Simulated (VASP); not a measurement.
Crystal: GaC2N.

```
Ga C N
1.0
     2.82908    0.00000    0.00000
     0.00000    2.80043    0.00000
     0.00000    0.00000    4.01431
Ga C N
1 2 1
Direct
  0.50000 0.00000 0.12400
  0.00000 0.00000 0.86600
  0.00000 0.50000 0.63100
  0.50000 0.50000 0.38000
```

- Program: VASP 6.6.1
- Task: relaxation of cell and atoms
- Functional: PBE
- Potentials or basis: VASP PAW PBE potentials, release 64 (Ga_d, C, N)
- Cutoff: 600 eV
- k mesh: 6 × 6 × 5
- Occupations: methfessel-paxton, width 0.0257 eV
- Spin: no spin polarisation

At the start: pressure 42.9 GPa; volume 7.95 Å³/atom.

Question: Where does the relaxation end?

Answer: Over 15 steps the energy falls by 524.7 meV/atom and the volume is 8.55 Å³/atom (+7.6 %); space group Pmm2 (No. 25, to 0.1 Å) before and after.

The path:
```csv
step,energy change (eV),largest force (eV/Å),pressure (GPa),volume (Å³)
1,0.0000,8.9281,42.88,31.80
2,0.3046,4.9266,-27.54,42.62
3,-1.8220,0.3805,-8.90,36.03
4,-1.8352,0.2695,-6.82,35.73
5,-1.8368,0.4508,-5.75,35.58
6,-2.0594,0.3989,-0.01,34.52
7,-2.0631,0.5137,1.10,34.36
8,-2.0913,0.3953,-1.44,34.45
9,-2.0927,0.2776,-1.00,34.44
10,-2.0982,0.1280,0.08,34.22
11,-2.0982,0.1245,0.03,34.22
12,-2.0988,0.0132,-0.01,34.21
13,-2.0988,0.0114,-0.01,34.21
14,-2.0988,0.0111,-0.01,34.21
15,-2.0988,0.0063,0.02,34.21
```

Final structure:
```
Ga C N
1.0
     2.84955    0.00000    0.00000
     0.00000    2.72380    0.00000
     0.00000    0.00000    4.40723
Ga C N
1 2 1
Direct
  0.50000 0.00000 0.12058
  0.00000 0.00000 0.81345
  0.00000 0.50000 0.63945
  0.50000 0.50000 0.42752
```

Caveat: the k points lie up to 0.38 Å⁻¹ apart in the final cell.

Run time: the PBE cell relaxation behind this (4 atoms in its input) took 3 min (wall time) on one MPI rank of Intel Xeon 8481C. Command: `mpirun -np 1 vasp_std > vasp.out`. The host was shared with other jobs.
